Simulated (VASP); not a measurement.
Ni: single point with PBE

Ni:

```
Ni
1.0
     0.00000    1.75931    1.75931
     1.75931    0.00000    1.75931
     1.75931    1.75931    0.00000
Ni
1
Direct
  0.00000 0.00000 0.00000
```

| Property | Result |
| --- | --- |
| Program | VASP 6.6.1 |
| Task | single point |
| Functional | PBE |
| Potentials or basis | VASP PAW PBE potentials, release 64 (Ni) |
| Cutoff | 520 eV |
| k mesh | 22 × 22 × 22 |
| Occupations | gaussian, width 0.05 eV |
| Spin | no spin polarisation |

```json
{
 "Pressure": "-1.1 GPa",
 "Band gap on the k mesh": "zero (bands 5 and 6 overlap by 0.96 eV)"
}
```

Levels at points of the mesh, in eV from the Fermi level:
| k point | band 2 | band 3 | band 4 | band 5 | band 6 | band 7 | band 8 | band 9 |
| --- | --- | --- | --- | --- | --- | --- | --- | --- |
| (0.00, 0.00, 0.00) | -1.83 | -1.83 | -1.83 | -0.73 | -0.73 | 23.84 | 27.77 | 27.77 |
| (0.50, 0.00, 0.00) | -1.87 | -1.87 | -0.11 | 0.00 | 0.00 | 6.08 | 22.34 | 24.91 |
| (0.50, 0.50, 0.00) | -3.66 | -0.01 | 0.18 | 0.18 | 2.64 | 9.55 | 15.03 | 15.03 |

Wall time 46 s on 1 thread of Intel Xeon 8259CL, on a shared host, peak memory 0.16 GiB.

Caveat: the run has no spin polarisation. Spin polarisation is off, so any magnetic state and its effect on volume and gap are missing.
